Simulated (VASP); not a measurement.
Here is a VASP 6.6.1 calculation.

The input INCAR:

```
ALGO = Normal
EDIFF = 1E-6
ENCUT = 600
GGA = PE
GGA_COMPAT = False
ISIF = 2
ISMEAR = -1
LASPH = True
LCHARG = False
LREAL = False
LWAVE = False
NBANDS = 16
NELM = 120
PREC = Accurate
SIGMA = 0.1
```

KPOINTS

```
k-points
0
Gamma
  10 10 3
```

File POSCAR:

```
C
1.0
    2.4505247882      0.0000000000      0.0000000000
   -1.2252623941      2.1222167192      0.0000000000
    0.0000000000      0.0000000000      6.2535789862
C
4
Direct
    0.0000000000      0.0000000000      0.0025051326
    0.0000000000      0.0000000000      0.5025051326
    0.3333333333      0.6666666667      0.0024948674
    0.6666666667      0.3333333333      0.5024948674
```

Potentials or basis: VASP PAW PBE potentials, release 64 (C).

Command:

```console
$ cat potpaw_PBE.64/C/POTCAR > POTCAR
$ mpirun -np 1 vasp_std > vasp.out
```

Question: What does it give for the pressure?

Answer: 8.0 GPa.

Stress tensor (GPa, compression positive):
```
8.19 0.00 0.00
0.00 8.19 0.00
0.00 0.00 7.60
```

Caveat: the cell stands under pressure; this functional lacks dispersion, which binds layers or chains, so the pressure and a relaxed spacing across them are unreliable.

Run time: the PBE single point behind this (4 atoms in its input) took 12 s of wall time on one MPI rank of Intel Xeon (Emerald Rapids). The host was shared with other jobs, which can slow a run.
